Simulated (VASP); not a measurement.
Crystal: VGe3.

```
CELL_PARAMETERS angstrom
0.00000 3.07209 3.07209
3.07209 0.00000 3.07209
3.07209 3.07209 0.00000
ATOMIC_POSITIONS crystal
V 0.00000 0.00000 0.00000
Ge 0.50000 0.50000 0.50000
Ge 0.25000 0.25000 0.25000
Ge 0.75000 0.75000 0.75000
```

- Program: VASP 6.6.1
- Task: relaxation of cell and atoms
- Functional: PBE
- Potentials or basis: VASP PAW PBE potentials, release 64 (V_sv, Ge_d)
- Cutoff: 500 eV
- k mesh: 6 × 6 × 6
- Occupations: gaussian, width 0.1 eV
- Spin: collinear spin, ferromagnetic start
- Starting moments: [2.31, 0.0, 0.0, 0.0] μB

At the start: pressure 24.1 GPa; volume 14.50 Å³/atom.

Q: Where does the relaxation end?

A: Over 4 steps the energy falls by 110.2 meV/atom and the volume is 17.04 Å³/atom (+17.5 %); space group Fm-3m (No. 225, to 0.1 Å) before and after; moment 0.00 μB per cell.

Step by step:
| step | energy change (eV) | largest force (eV/Å) | pressure (GPa) | volume (Å³) |
| --- | --- | --- | --- | --- |
| 1 | 0.0000 | 0.0000 | 24.06 | 57.99 |
| 2 | -0.0768 | 0.0000 | -9.87 | 78.24 |
| 3 | -0.4353 | 0.0000 | 1.72 | 66.74 |
| 4 | -0.4409 | 0.0000 | -0.33 | 68.15 |

Final structure:
```xyz
4
Lattice="0.0000 3.2420 3.2420 3.2420 0.0000 3.2420 3.2420 3.2420 0.0000" Properties=species:S:1:pos:R:3 pbc="T T T"
V     3.2420    6.4841    3.2420
Ge    3.2420    3.2420    3.2420
Ge    1.6210    1.6210    1.6210
Ge    4.8631    4.8631    4.8631
```

Caveat: the volume moved by over 15 % at a fixed basis, so the end points are rough; the moments typed at the start vanished in this run.

The PBE cell relaxation behind this (4 atoms in its input) needed 8.5 min (wall time) on one MPI rank of virtual AMD Turin. The command was `mpirun -np 1 vasp_std > vasp.out`. The host was shared with other jobs.
